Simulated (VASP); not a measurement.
A run of VASP 6.6.1:

File INCAR:

```
SYSTEM = BN
ALGO = Normal
EDIFF = 1E-6
ENCUT = 600
GGA = PE
GGA_COMPAT = .FALSE.
ISIF = 2
ISMEAR = 0
LASPH = .TRUE.
LCHARG = .FALSE.
LREAL = .FALSE.
LWAVE = .FALSE.
NBANDS = 16
NELM = 120
PREC = Accurate
SIGMA = 0.01
```

The input KPOINTS:

```
k-points
0
G
  12 12 6
  0 0 0
```

File POSCAR:

```
BN
1.0
    2.5360000000      0.0000000000      0.0000000000
   -1.2680000000      2.1962400000      0.0000000000
    0.0000000000      0.0000000000      4.1990000000
B N
2 2
Direct
    0.6666666667      0.3333333333      0.0000000000
    0.3333333333      0.6666666667      0.5000000000
    0.6666666667      0.3333333333      0.3750000000
    0.3333333333      0.6666666667      0.8750000000
```

Potentials or basis: VASP PAW PBE potentials, release 64 (B, N).

Command:

```sh
$ cat potpaw_PBE.64/B/POTCAR potpaw_PBE.64/N/POTCAR > POTCAR
$ mpirun -np 1 vasp_std > vasp.out
```

Hardware: 1 thread of Intel Xeon 8481C, on a shared host.

Problem. Estimate the wall time of this run.

Solution. It took 22 s on 1 thread of Intel Xeon 8481C, with other jobs on the host, peak memory 0.15 GiB. Counts: scf iterations 13, k points 76.
